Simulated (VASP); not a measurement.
# Ti: single point with PBEsol

The system is Ti.

```
Ti
1.0
     2.90019    0.00000    0.00000
    -1.45009    2.51164    0.00000
     0.00000    0.00000    4.59081
Ti
2
Direct
  0.30644 0.66667 0.22837
  0.69356 0.33333 0.77163
```

This cell differs from its parent crystal: atoms displaced along several vibrational modes.

```
Program                : VASP 6.6.1
Task                   : single point
Functional             : PBEsol
Potentials or basis    : VASP PAW PBE potentials, release 64 (Ti_sv)
Cutoff                 : 520 eV
k mesh                 : 18 × 18 × 10
Occupations            : gaussian, width 0.15 eV
Spin                   : no spin polarisation
Dipole correction      : no
Further INCAR settings : ALGO = Fast; EDIFF = 1e-06; NBANDS = 19
```

| Item | Value |
| --- | --- |
| Pressure | 1.5 GPa |
| Largest force | 1.016 eV/Å |
| Band gap on the k mesh | zero (bands 12 and 13 overlap by 1.12 eV) |

Forces on the atoms (eV/Å):
```
Ti   0.175  0.002  1.001
Ti  -0.175 -0.002 -1.001
```

Stress tensor (GPa, compression positive):
```
0.88 2.35 0.50
2.35 0.50 0.07
0.50 0.07 3.04
```

Levels at points of the mesh, in eV from the Fermi level:
```tsv
k point	band 10	band 11	band 12	band 13	band 14	band 15
(0.00, 0.00, 0.00)	-2.84	0.38	0.66	0.80	1.05	1.07
(0.50, 0.00, 0.00)	-2.24	-1.64	-0.60	0.27	0.50	1.19
(0.00, 0.50, 0.00)	-2.38	-1.86	-0.54	0.45	0.64	1.31
(0.50, 0.50, 0.00)	-2.44	-2.04	-0.48	0.33	1.02	1.55
(0.00, 0.00, 0.50)	-4.30	-0.58	0.56	0.57	0.66	0.67
(0.50, 0.00, 0.50)	-2.62	-1.12	-0.49	1.36	1.51	1.57
(0.00, 0.50, 0.50)	-2.55	-1.18	-0.63	1.25	1.44	1.74
(0.50, 0.50, 0.50)	-2.46	-1.24	-0.68	1.22	1.37	1.65
```

Run time: 35 min on 1 thread of AMD EPYC 9R45 96-Core Processor (Zen 5), with other jobs on the host, peak memory 0.82 GiB.

Caveat: the cell differs from its parent crystal (atoms displaced along several vibrational modes); the PAW data sets were made with another functional, which shifts forces and pressure a little.
